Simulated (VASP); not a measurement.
# Zn17Se15 (a cell with a defect) in VASP: electric field gradients with PBE

Aim: the electric field gradients of Zn17Se15 (a cell with a defect) with PBE.

All numbers are computed with VASP 6.6.1; they aren't measurements. Logs are shortened: lines on timing, memory, paths and dates and some standing lists are left out, and cuts for length are marked.

## (1) The cell of the first run

The cell holds a defect, 32 atoms: a = 9.812 Å, b = 9.812 Å, c = 9.812 Å, α = 109.47°, β = 109.47°, γ = 109.47°.

## (2) Electric field gradients, PBE, collinear spin

Contents of INCAR:

```
ALGO = Normal ; EDIFF = 1E-8
ENCUT = 400 ; GGA = PE
GGA_COMPAT = False ; ISIF = 2
ISMEAR = 0 ; ISPIN = 2
LASPH = True ; LCHARG = False
LEFG = True ; LORBIT = 11
LREAL = False ; LWAVE = False
MAGMOM = 0 0 0 0 0 0.08 0 0 0.08 0.08 0 0 0 0 0.08 0 0.18 0.03 0.02 0.03 0.02 0.03 0.03 0.03 0.03 0.03 0.03 0.02 0.03 0.03 0.03 0.03 ; NBANDS = 173
NELM = 200 ; NUPDOWN = 2.0
PREC = Accurate ; SIGMA = 0.01
```

Contents of KPOINTS:

```
Automatic mesh
0
Gamma
  1 1 1
  0.25 0.25 0.25
```

Contents of POSCAR:

```
Zn17Se15
1.0
   -5.6648850000      5.6648850000     -5.6648850000
    5.6648850000      5.6648850000      5.6648850000
    5.6648850000     -5.6648850000     -5.6648850000
Zn Se
17 15
Direct
   -0.0000462057      0.0003245960     -0.0000462057
    0.0000462057      0.2500000000      0.7503708016
    0.0000462057      0.5003708016      0.5000000000
   -0.0000462057      0.7499537943      0.2503245960
    0.2496291984     -0.0003708016      0.7496754040
    0.2464246574      0.2500000000      0.5000000000
    0.2496291984      0.4996754040      0.2496291984
    0.2503245960      0.7499537943     -0.0000462057
    0.5000000000     -0.0035753426      0.5000000000
    0.5000000000      0.2500000000      0.2464246574
    0.5000000000      0.5003708016      0.0000462057
    0.5000000000      0.7500462057      0.7503708016
    0.7496754040     -0.0003708016      0.2496291984
    0.7503708016      0.2500000000      0.0000462057
    0.7535753426      0.5035753426      0.7535753426
    0.7503708016      0.7500462057      0.5000000000
    0.5000000000      0.2500000000      0.5000000000
   -0.0016237699     -0.0016933984      0.2483066016
    0.0000000000      0.2500000000      0.0000000000
    0.0016237699      0.4999303715      0.7499303715
    0.0000000000      0.7500000000      0.5000000000
    0.2483066016     -0.0016933984     -0.0016237699
    0.2500696285      0.2500000000      0.7516933984
    0.2500696285      0.5016933984      0.5000000000
    0.2483066016      0.7483762301      0.2483066016
    0.5000000000      0.0000696285      0.7516933984
    0.5000000000      0.5016933984      0.2500696285
    0.5000000000      0.7500000000      0.0000000000
    0.7516933984      0.0000696285      0.5000000000
    0.7516933984      0.2500000000      0.2500696285
    0.7499303715      0.4999303715      0.0016237699
    0.7499303715      0.7516237699      0.7499303715
```

Potentials or basis: VASP PAW PBE potentials, release 64 (Zn, Se).

Launch:

```
$ cat potpaw_PBE.64/Zn/POTCAR potpaw_PBE.64/Se/POTCAR > POTCAR
$ mpirun -np 1 vasp_std > vasp.out
```

OUTCAR:

```text
EDIFF = 1E-8
   ENCUT = 400
   GGA = PE
   ISIF = 2
   ISMEAR = 0
   ISPIN = 2
   LASPH = True
   LORBIT = 11
   LREAL = False
   NELM = 200
   NUPDOWN = 2.0
   PREC = Accurate

 ion  position               nearest neighbor table
   1  1.000  0.000  1.000-  18 2.45  22 2.45  32 2.45  19 2.45
   2  0.000  0.250  0.750-  20 2.45  29 2.45  23 2.45  19 2.45
   3  0.000  0.500  0.500-  20 2.45  30 2.45  24 2.45  21 2.45
   4  1.000  0.750  0.250-  18 2.45  25 2.45  31 2.45  21 2.45
   5  0.250  1.000  0.750-  23 2.45  26 2.45  22 2.45  21 2.45
   6  0.246  0.250  0.500-  18 2.46  23 2.46  24 2.46  17 2.49
[... 24 lines left out ...]
  31  0.750  0.500  0.002-  11 2.45  14 2.45   4 2.45  15 2.46
  32  0.750  0.752  0.750-  12 2.45  16 2.45   1 2.45  15 2.46

  LATTYP: Found a body centered cubic cell.
 ALAT       =    11.3297700000

  Lattice vectors:

 A1 = (  -5.6648850000,   5.6648850000,  -5.6648850000)
 A2 = (   5.6648850000,   5.6648850000,   5.6648850000)
 A3 = (   5.6648850000,  -5.6648850000,  -5.6648850000)

Analysis of symmetry for initial positions (statically):
=====================================================================
 Subroutine PRICEL returns:
 Original cell was already a primitive cell.

 Routine SETGRP: Setting up the symmetry group for a
 body centered cubic supercell.

 Subroutine GETGRP returns: Found 24 space group operations
 (whereof  2 operations were pure point group operations)
 out of a pool of 48 trial point group operations.

The static configuration has the point symmetry C_1h.
 The point group associated with its full space group is T_d .

Analysis of symmetry for dynamics (positions and initial velocities):
=====================================================================
 Subroutine PRICEL returns:
 Original cell was already a primitive cell.

 Routine SETGRP: Setting up the symmetry group for a
 body centered cubic supercell.

 Subroutine GETGRP returns: Found 24 space group operations
 (whereof  2 operations were pure point group operations)
 out of a pool of 48 trial point group operations.

The dynamic configuration has the point symmetry C_1h.
 The point group associated with its full space group is T_d .
[... 552 lines left out ...]
     5.664885000  5.664885000  5.664885000     0.088263045  0.088263045  0.000000000
     5.664885000 -5.664885000 -5.664885000     0.088263045  0.000000000 -0.088263045

 POSITION                                       TOTAL-FORCE (eV/Angst)
 -----------------------------------------------------------------------------------
      0.00184      0.00184    -11.32741         0.001988      0.001988      0.000512
      5.66672     -2.83428     -2.83480         0.001988     -0.001988     -0.000512
      5.66672      0.00236      0.00184         0.001988      0.000512      0.001988
      0.00184      8.49497     -2.83428         0.001988     -0.000512     -0.001988
      8.49549      2.83008      0.00184        -0.001988     -0.000512      0.001988
      2.85270     -0.02025     -2.81219         0.000013     -0.000013      0.000013
[... 24 lines left out ...]
     -1.40702      7.07112     -1.42542        -0.002021      0.002425      0.002021
      4.25786      4.25786     -4.23868        -0.002021     -0.002021     -0.002425
 -----------------------------------------------------------------------------------
    total drift:                                0.000033      0.000039     -0.000033

  FREE ENERGIE OF THE ION-ELECTRON SYSTEM (eV)
  ---------------------------------------------------
  free  energy   TOTEN  =       -88.6462984129 eV

  energy  without entropy=      -88.6385852969  energy(sigma->0) =      -88.64244185

 Electric field gradients (V/A^2)
---------------------------------------------------------------------
 ion       V_xx      V_yy      V_zz      V_xy      V_xz      V_yz
---------------------------------------------------------------------
   1       0.576     0.576    -1.152     2.513    -0.644    -0.644
   2       0.576     0.576    -1.152    -2.551     0.681    -0.644
   3       0.576    -1.152     0.576    -0.681     2.551    -0.644
   4       0.576    -1.152     0.576     0.644    -2.513    -0.644
   5       0.576    -1.152     0.576    -0.681    -2.514     0.681
   6      -0.008     0.004     0.004   -12.746    12.746   -12.732
[... 24 lines left out ...]
  31       6.165   -12.330     6.165     2.122   -18.361    -2.122
  32       6.165     6.165   -12.330    18.361    -2.122    -2.122
---------------------------------------------------------------------

 Electric field gradients after diagonalization (V/A^2)
 (convention: |V_zz| > |V_xx| > |V_yy|)
----------------------------------------------------------------------
 ion       V_xx      V_yy      V_zz     asymmetry (V_yy - V_xx)/ V_zz
----------------------------------------------------------------------
   1      -1.937    -1.339     3.277       0.182
   2      -1.975    -1.347     3.323       0.189
   3      -1.975    -1.347     3.323       0.189
   4      -1.937    -1.339     3.277       0.182
   5      -1.937    -1.360     3.298       0.175
   6     -12.754   -12.728    25.482       0.001
[... 24 lines left out ...]
  31     -12.573   -12.196    24.768       0.015
  32     -12.573   -12.196    24.768       0.015
----------------------------------------------------------------------

           NMR quadrupolar parameters

 Cq : quadrupolar parameter    Cq=e*Q*V_zz/h
 eta: asymmetry parameters     (V_yy - V_xx)/ V_zz
 Q  : nuclear electric quadrupole moment in mb (millibarn)
----------------------------------------------------------------------
 ion       Cq(MHz)       eta       Q (mb)
----------------------------------------------------------------------
   1       0.008       0.182       1.000
   2       0.008       0.189       1.000
   3       0.008       0.189       1.000
   4       0.008       0.182       1.000
   5       0.008       0.175       1.000
   6       0.062       0.001       1.000
[... 24 lines left out ...]
  31       0.060       0.015       1.000
  32       0.060       0.015       1.000
----------------------------------------------------------------------

 total charge

# of ion       s       p       d       tot
------------------------------------------
    1        0.533   0.452   9.786  10.771
    2        0.533   0.452   9.786  10.771
    3        0.533   0.452   9.786  10.771
    4        0.533   0.452   9.786  10.771
    5        0.533   0.452   9.786  10.771
    6        0.578   0.419   9.764  10.761
[... 24 lines left out ...]
   31        1.437   2.432   0.031   3.900
   32        1.437   2.432   0.031   3.900
--------------------------------------------------
tot         30.971  43.954 166.653 241.578

 magnetization (x)

# of ion       s       p       d       tot
------------------------------------------
    1        0.002   0.002   0.001   0.006
    2        0.002   0.002   0.001   0.006
    3        0.002   0.002   0.001   0.006
    4        0.002   0.002   0.001   0.006
    5        0.002   0.002   0.001   0.006
    6        0.051   0.044   0.005   0.100
[... 24 lines left out ...]
   31        0.004   0.021   0.001   0.026
   32        0.004   0.021   0.001   0.026
--------------------------------------------------
tot          0.279   0.745   0.053   1.077
```

OSZICAR:

```text
N       E                     dE             d eps       ncg     rms          rms(c)
DAV:   1     0.238634087146E+04    0.23863E+04   -0.10969E+05   692   0.165E+03
DAV:   2     0.317132142369E+03   -0.20692E+04   -0.20017E+04   692   0.424E+02
[... 16 lines left out ...]
DAV:  19    -0.886462983276E+02   -0.16648E-06   -0.46376E-07   776   0.335E-03    0.845E-04
DAV:  20    -0.886462983173E+02    0.10368E-07   -0.11196E-07   800   0.280E-03    0.206E-04
DAV:  21    -0.886462983639E+02   -0.46617E-07   -0.44535E-08   616   0.593E-04    0.230E-04
DAV:  22    -0.886462984045E+02   -0.40658E-07   -0.67526E-09   424   0.605E-04    0.969E-05
DAV:  23    -0.886462984208E+02   -0.16284E-07   -0.46970E-09   416   0.172E-04    0.604E-05
DAV:  24    -0.886462984129E+02    0.79453E-08   -0.12092E-09   424   0.281E-04
   1 F= -.88646298E+02 E0= -.88642442E+02  d E =-.771312E-02  mag=     2.0000
```

stdout:

```text
POSCAR found type information on POSCAR ZnSe
 POSCAR found :  2 types and      32 ions
 scaLAPACK will be used
 -----------------------------------------------------------------------------
[... 25 lines left out ...]
     0.0001223    -0.0006136    -0.0006136     0.0362456     0.0324141     0.0627792
[... 110 lines left out ...]
ion  20
     0.0000499    -0.0183430     0.4838383    -0.1424705     0.0183430     0.2467662
     0.0000687    -0.0183430     0.4838383    -0.1424705     0.0183430     0.2467662
     0.0000946    -0.0183430     0.4838383    -0.1424705     0.0183430     0.2467662
     0.0001302    -0.0183430     0.4838383    -0.1424705     0.0183430     0.2467662

     0.0000499    -1.9200984    16.9355375    -4.9260400     1.9200984     8.5321516
     0.0000687    -1.9200541    16.9351130    -4.9259161     1.9200541     8.5319370
     0.0000946    -1.9199826    16.9344233
```

Run time: 22 min. Hardware: 1 thread of Intel Xeon 8259CL, shared host; peak memory 0.8 GiB.

Results:

```yaml
Free_energy: -88.6463 eV
Pressure: 2.9 GPa
Largest_force: 0.004 eV/Å
Net_moment: 2.00 μB per cell
Site_moments: Zn +0.01, +0.10, +0.22 (each value once); Se +0.03, +0.02 (each value once) μB
Largest_electric_field_gradient_by_atom: Zn +3.3, +25.5, -0.0 (each value once); Se +24.8, -10.7 (each value once) V/Å²
Valence_electrons_inside_the_program's_atomic_spheres: Zn 10.77, 10.76, 10.78 (each value once); Se 3.90
```

Forces in eV/Å, atoms in the order of the input:
```
Zn   0.002  0.002  0.001
Zn   0.002 -0.002 -0.001
Zn   0.002  0.001  0.002
Zn   0.002 -0.001 -0.002
Zn  -0.002 -0.001  0.002
Zn   0.000  0.000  0.000
Zn  -0.002 -0.002  0.001
Zn  -0.001  0.002 -0.002
Zn   0.000  0.000  0.000
Zn   0.000  0.000  0.000
Zn   0.001  0.002  0.002
Zn   0.001 -0.002 -0.002
Zn  -0.001 -0.002  0.002
Zn  -0.002  0.002 -0.001
Zn   0.000  0.000  0.000
Zn  -0.002  0.001 -0.002
Zn   0.000  0.000  0.000
Se   0.002  0.002 -0.002
Se   0.000  0.000  0.000
Se   0.002 -0.002  0.002
Se   0.000  0.000  0.000
Se   0.002  0.002 -0.002
Se  -0.002  0.002  0.002
Se  -0.002 -0.002 -0.002
Se   0.002  0.002 -0.002
Se  -0.002  0.002  0.002
Se  -0.002 -0.002 -0.002
Se   0.000  0.000  0.000
Se   0.002 -0.002  0.002
Se   0.002 -0.002  0.002
Se  -0.002  0.002  0.002
Se  -0.002 -0.002 -0.002
```

Electric field gradients, principal values (V/Å²):
```csv
atom,least,middle,greatest (by size)
1 Zn,-1.339,-1.937,3.277
2 Zn,-1.347,-1.975,3.323
3 Zn,-1.347,-1.975,3.323
4 Zn,-1.339,-1.937,3.277
5 Zn,-1.360,-1.937,3.298
6 Zn,-12.728,-12.754,25.482
7 Zn,-1.360,-1.937,3.298
8 Zn,-1.339,-1.937,3.277
9 Zn,-12.728,-12.754,25.482
10 Zn,-12.728,-12.754,25.482
11 Zn,-1.347,-1.975,3.323
12 Zn,-1.347,-1.975,3.323
13 Zn,-1.360,-1.937,3.298
14 Zn,-1.347,-1.975,3.323
15 Zn,-12.745,-12.745,25.490
16 Zn,-1.347,-1.975,3.323
17 Zn,0.020,0.020,-0.041
18 Se,-12.193,-12.572,24.764
19 Se,5.332,5.340,-10.672
20 Se,-12.196,-12.573,24.768
21 Se,5.332,5.340,-10.672
22 Se,-12.193,-12.572,24.764
23 Se,-12.188,-12.573,24.760
24 Se,-12.188,-12.573,24.760
25 Se,-12.193,-12.572,24.764
26 Se,-12.188,-12.573,24.760
27 Se,-12.188,-12.573,24.760
28 Se,5.332,5.340,-10.672
29 Se,-12.188,-12.573,24.760
30 Se,-12.188,-12.573,24.760
31 Se,-12.196,-12.573,24.768
32 Se,-12.196,-12.573,24.768
```

Caveat: the k points lie up to 0.78 Å⁻¹ apart; the moment is held away from its start; without QUAD_EFG the Cq values of the log hold for a quadrupole moment of 1 mb, not for the nuclei; the total moment is fixed, so each spin has its own Fermi level and the state may be an excited one.
